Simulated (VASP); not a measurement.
# Pd (Fm-3m) in VASP: single point with PBE

Aim: the single point of Pd with PBE.

All numbers are computed with VASP 6.6.1; they aren't measurements. Logs are shortened: lines on timing, memory, paths and dates and some standing lists are left out, and cuts for length are marked.

### 1 The cell of the first run

Symmetry: Fm-3m, No. 225, cubic system. Conventional cell: a = 3.942 Å, b = 3.942 Å, c = 3.942 Å, α = 90.00°, β = 90.00°, γ = 90.00°. Within 3.7 Å of Pd (site symmetry m-3m) lie 12 Pd at 2.79 Å.

### 2 Single point, PBE

INCAR

```
PREC = Accurate
ENCUT = 500
EDIFF = 1E-6
ISMEAR = 0
SIGMA = 0.1
LREAL = False
LASPH = True
NELM = 120
ALGO = Normal
ISIF = 2
LWAVE = False
LCHARG = False
GGA = PE
NBANDS = 11
GGA_COMPAT = False
```

KPOINTS

```
regular mesh
0
Gamma
  18 18 18
```

POSCAR

```
Pd
1.0
    0.0000000000      1.9709821452      1.9709821452
    1.9709821452      0.0000000000      1.9709821452
    1.9709821452      1.9709821452      0.0000000000
Pd
1
Direct
    0.0000000000      0.0000000000      0.0000000000
```

Potentials or basis: VASP PAW PBE potentials, release 64 (Pd).

Command:

```sh
$ cat potpaw_PBE.64/Pd/POTCAR > POTCAR
$ mpirun -np 1 vasp_std > vasp.out
```

OUTCAR:

```text
PREC = Accurate
   ENCUT = 500
   EDIFF = 1E-6
   ISMEAR = 0
   LREAL = False
   LASPH = True
   NELM = 120
   ISIF = 2
   GGA = PE

 ion  position               nearest neighbor table
   1  0.000  0.000  0.000-

  LATTYP: Found a face centered cubic cell.
 ALAT       =     3.9419642904

  Lattice vectors:

 A1 = (   0.0000000000,   1.9709821452,   1.9709821452)
 A2 = (   1.9709821452,   0.0000000000,   1.9709821452)
 A3 = (   1.9709821452,   1.9709821452,   0.0000000000)

Analysis of symmetry for initial positions (statically):
=====================================================================
 Subroutine PRICEL returns:
 Original cell was already a primitive cell.

 Routine SETGRP: Setting up the symmetry group for a
 face centered cubic supercell.

 Subroutine GETGRP returns: Found 48 space group operations
 (whereof 48 operations were pure point group operations)
 out of a pool of 48 trial point group operations.

The static configuration has the point symmetry O_h .

Analysis of symmetry for dynamics (positions and initial velocities):
=====================================================================
 Subroutine PRICEL returns:
 Original cell was already a primitive cell.

 Routine SETGRP: Setting up the symmetry group for a
 face centered cubic supercell.

 Subroutine GETGRP returns: Found 48 space group operations
 (whereof 48 operations were pure point group operations)
 out of a pool of 48 trial point group operations.

The dynamic configuration has the point symmetry O_h .

 Subroutine INISYM returns: Found 48 space group operations
 (whereof 48 operations are pure point group operations),
 and found     1 'primitive' translations

----------------------------------------------------------------------------------------

                                     Primitive cell

  volume of cell :      15.3136

  direct lattice vectors                    reciprocal lattice vectors
     0.000000000  1.970982145  1.970982145    -0.253680634  0.253680634  0.253680634
     1.970982145  0.000000000  1.970982145     0.253680634 -0.253680634  0.253680634
     1.970982145  1.970982145  0.000000000     0.253680634  0.253680634 -0.253680634

  length of vectors
     2.787389681  2.787389681  2.787389681     0.439387747  0.439387747  0.439387747

  position of ions in fractional coordinates (direct lattice)
     0.000000000  0.000000000  0.000000000

  ion indices of the primitive-cell ions
   primitive index   ion index
                 1           1

----------------------------------------------------------------------------------------

 KPOINTS: regular mesh

Automatic generation of k-mesh.
 Grid dimensions read from file:
 generate k-points for:   18   18   18

 Generating k-lattice:

  Cartesian coordinates                     Fractional coordinates (reciprocal lattice)
    -0.014093369  0.014093369  0.014093369     0.055555556  0.000000000  0.000000000
     0.014093369 -0.014093369  0.014093369     0.000000000  0.055555556  0.000000000
     0.014093369  0.014093369 -0.014093369     0.000000000  0.000000000  0.055555556

  Length of vectors
     0.024410430  0.024410430  0.024410430

  Shift w.r.t. Gamma in fractional coordinates (k-lattice)
     0.000000000  0.000000000  0.000000000

 Subroutine IBZKPT returns following result:
 ===========================================

 Found    195 irreducible k-points:

 Following reciprocal coordinates:
            Coordinates               Weight
  0.000000  0.000000  0.000000      1.000000
  0.055556  0.000000  0.000000      8.000000
  0.111111  0.000000  0.000000      8.000000
  0.166667  0.000000  0.000000      8.000000
  0.222222  0.000000  0.000000      8.000000
  0.277778  0.000000  0.000000      8.000000
[... 16 lines left out ...]
 -0.277778  0.055556  0.000000     24.000000
 -0.222222  0.055556  0.000000     24.000000
 [... further k-points ...]
   k-points           NKPTS =    195   k-points in BZ     NKDIM =    195   number of bands    NBANDS=     11
   number of dos      NEDOS =    301   number of ions     NIONS =      1
   total plane-waves  NPLWV =   8000
   dimension x,y,z NGX =    20 NGY =   20 NGZ =   20
   dimension x,y,z NGXF=    40 NGYF=   40 NGZF=   40
   ions per type =               1
   NGX,Y,Z   is equivalent  to a cutoff of  11.93, 11.93, 11.93 a.u.
   NGXF,Y,Z  is equivalent  to a cutoff of  23.86, 23.86, 23.86 a.u.
 SYSTEM =  unknown system
   PREC   = accura    normal or accurate (medium, high low for compatibility)
   ISTART =      0    job   : 0-new  1-cont  2-samecut
   ICHARG =      2    charge: 1-file 2-atom 10-const
   ISPIN  =      1    spin polarized calculation?
   LNONCOLLINEAR =      F non collinear calculations
   LSORBIT =      F    spin-orbit coupling
   LASPH  =      T    aspherical Exc in radial PAW
   ENCUT  =  500.0 eV  36.75 Ry    6.06 a.u.   5.08  5.08  5.08*2*pi/ulx,y,z
   NELM   =    120;   NELMIN=  2; NELMDL= -5     # of ELM steps
   EDIFF  = 0.1E-05   stopping-criterion for ELM
   LREAL  =      F    real-space projection
   EDIFFG = 0.1E-04   stopping-criterion for IOM
   NSW    =      0    number of steps for IOM
   IBRION =     -1    ionic relax: 0-MD 1-quasi-New 2-CG
   NFREE  =      0    steps in history (QN), initial steepest desc. (CG)
   ISIF   =      2    stress and relaxation
   ISYM   =      2    0-nonsym 1-usesym 2-fastsym
   POTIM  = 0.5000    time-step for ionic-motion
   TEBEG  =    0.0;   TEEND  =   0.0 temperature during run
   PSTRESS=    0.0 pullay stress
   NELECT =      10.0000    total number of electrons
   NUPDOWN=      -1.0000    fix difference up-down
   EMIN   =  10.00;   EMAX   =-10.00  energy-range for DOS
   EFERMI =   0.00;   METHOD = LEGACY
   ISMEAR =     0;   SIGMA  =   0.10  broadening in eV -4-tet -1-fermi 0-gaus
   EFERMI_NEDOS =   21; number of points for ismear=-14 and -15
   IALGO  =     38    algorithm
   IMIX   =      4    mixing-type and parameters
     AMIX     =   0.40;   BMIX     =  1.00
     AMIX_MAG =   1.60;   BMIX_MAG =  1.00
  volume/ion in A,a.u.               =      15.31       103.34
  Fermi-wavevector in a.u.,A,eV,Ry     =   1.420307  2.683991 27.446641  2.017271
  Thomas-Fermi vector in A             =   2.541236
   LORBIT       =      0    0 simple, 1 ext, 2 COOP (PROOUT), +10 PAW based schemes
   GGA     = PE    functional components
   LHFCALC =     F    Hartree Fock is set to
   AEXX    =    0.0000 exact exchange contribution
   IVDW    =     0    specifies the selected vdW correction
   LEPSILON=     F    determine dielectric tensor
   LRPA    =     F    only Hartree local field effects (RPA)
 non-spin polarized calculation
 Gauss-broadening in eV      SIGMA  =   0.10
  energy-cutoff  :      500.00
  volume of cell :       15.31
 maximum number of plane-waves:       397
   NGX = 11   NGY = 11   NGZ = 11

 number of electron      10.0000000 magnetization

 number of electron       9.9999995 magnetization

 Free energy of the ion-electron system (eV)
  ---------------------------------------------------
  ext. energy  EPLUGINS =         0.00000000
  ---------------------------------------------------
  free energy    TOTEN  =        -5.22591763 eV

  energy without entropy =       -5.21369008  energy(sigma->0) =       -5.21980386

 E-fermi :   9.1569     XC(G=0): -12.9521

 val. band max:        9.1555397110   @ k =  -0.4444   0.3889   0.1111
 cond. band min:       9.1629088836   @ k =  -0.3889   0.3889   0.0556
 fundamental gap:      0.0073691726
 Fermi energy:         9.1569085902

 k-point     1 :       0.0000    0.0000    0.0000
  band No.  band energies     occupation
      1       2.3098      2.00000
      2       6.4886      2.00000
      3       6.4886      2.00000
      4       6.4886      2.00000
      5       8.0031      2.00000
      6       8.0031      2.00000
      7      26.3303      0.00000
      8      30.8947      0.00000
      9      30.8947      0.00000
     10      30.8947      0.00000
     11      35.4827      0.00000

 k-point     2 :       0.0556    0.0000    0.0000
  band No.  band energies     occupation
      1       2.4187      2.00000
      2       6.4511      2.00000
      3       6.5257      2.00000
      4       6.5257      2.00000
      5       7.9855      2.00000
      6       7.9855      2.00000
      7      26.4378      0.00000
      8      30.1337      0.00000
      9      31.0121      0.00000
     10      31.0121      0.00000
     11      35.5927      0.00000

 k-point     3 :       0.1111    0.0000    0.0000
  band No.  band energies     occupation
      1       2.7336      2.00000
      2       6.3576      2.00000
      3       6.6225      2.00000
      4       6.6225      2.00000
      5       7.9489      2.00000
      6       7.9489      2.00000
      7      26.6548      0.00000
      8      28.6117      0.00000
      9      31.3427      0.00000
     10      31.3427      0.00000
     11      36.0617      0.00000

 k-point     4 :       0.1667    0.0000    0.0000
  band No.  band energies     occupation
      1       3.2106      2.00000
      2       6.2704      2.00000
      3       6.7311      2.00000
      4       6.7311      2.00000
      5       7.9447      2.00000
      6       7.9447      2.00000
      7      26.1588      0.00000
      8      27.5653      0.00000
      9      31.8121      0.00000
     10      31.8121      0.00000
     11      35.0014      0.00000
[... 239 lines left out ...]
 k-point    22 :      -0.3333    0.0556    0.0000
  band No.  band energies     occupation
      1       4.3205      2.00000
      2       6.5710      2.00000
      3       6.6488      2.00000
      4       7.5881      2.00000
      5       8.4994      2.00000
      6       9.2004      0.53812
      7      19.7022      0.00000
      8      26.3969      0.00000
      9      29.8475      0.00000
     10      31.8946      0.00000
     11      34.8668      0.00000

 k-point    23 :      -0.2778    0.0556    0.0000
  band No.  band energies     occupation
      1       4.2693      2.00000
      2       6.6299      2.00000
      3       6.7541      2.00000
      4       6.8496      2.00000
      5       8.1658      2.00000
      6       8.7373      2.00000
      7      21.7296      0.00000
      8      26.8744      0.00000
      9      30.4486      0.00000
     10      33.2839      0.00000
     11      33.9548      0.00000

 k-point    24 :      -0.2222    0.0556    0.0000
  band No.  band energies     occupation
      1       3.9814      2.00000
      2       6.2835      2.00000
      3       6.7970      2.00000
      4       6.8282      2.00000
      5       7.8950      2.00000
      6       8.3888      2.00000
      7      23.7791      0.00000
      8      27.2680      0.00000
      9      30.9217      0.00000
     10      33.3894      0.00000
     11      33.6988      0.00000

 [... further k-points ...]

------------------------ aborting loop because EDIFF is reached ----------------------------------------

  FORCE on cell =-STRESS in cart. coord.  units (eV):
  Direction    XX          YY          ZZ          XY          YZ          ZX
  --------------------------------------------------------------------------------------
  -------------------------------------------------------------------------------------
  Total       -0.0204162     -0.0204162     -0.0204162      0.0000000     -0.0000000     -0.0000000
  in kB       -2.1360277     -2.1360277     -2.1360277      0.0000000     -0.0000000     -0.0000000
  external PRESSURE =      -2.1360277 kB  Pullay stress =       0.0000000 kB

 VOLUME and BASIS-vectors are now :
 -----------------------------------------------------------------------------
  energy-cutoff  :      500.00
  volume of cell :       15.31
      direct lattice vectors                 reciprocal lattice vectors
     0.000000000  1.970982145  1.970982145    -0.253680634  0.253680634  0.253680634
     1.970982145  0.000000000  1.970982145     0.253680634 -0.253680634  0.253680634
     1.970982145  1.970982145  0.000000000     0.253680634  0.253680634 -0.253680634

 POSITION                                       TOTAL-FORCE (eV/Angst)
 -----------------------------------------------------------------------------------
      0.00000      0.00000      0.00000         0.000000     -0.000000      0.000000
 -----------------------------------------------------------------------------------
    total drift:                                0.000000      0.000000      0.000000

  FREE ENERGIE OF THE ION-ELECTRON SYSTEM (eV)
  ---------------------------------------------------
  free  energy   TOTEN  =        -5.2259176325 eV

  energy  without entropy=       -5.2136900790  energy(sigma->0) =       -5.21980386
```

Run time: 34 s. Hardware: 1 thread of Intel Xeon 8259CL, shared host; peak memory 0.15 GiB.

Results:

| Property | Result |
| --- | --- |
| Free energy | -5.2259 eV |
| Pressure | -0.2 GPa |
| Band gap on the k mesh | zero (bands 5 and 6 overlap by 1.48 eV) |

Levels at points of the mesh, in eV from the Fermi level:
| k point | band 1 | band 2 | band 3 | band 4 | band 5 | band 6 | band 7 | band 8 | band 9 | band 10 |
| --- | --- | --- | --- | --- | --- | --- | --- | --- | --- | --- |
| (0.00, 0.00, 0.00) | -6.85 | -2.67 | -2.67 | -2.67 | -1.15 | -1.15 | 17.17 | 21.74 | 21.74 | 21.74 |
| (0.50, 0.00, 0.00) | -5.00 | -2.71 | -2.71 | -0.02 | -0.02 | 1.10 | 7.03 | 16.52 | 20.74 | 20.74 |
| (0.50, 0.50, 0.00) | -5.08 | -4.81 | -0.05 | 0.27 | 0.27 | 3.36 | 10.39 | 13.01 | 13.01 | 21.03 |
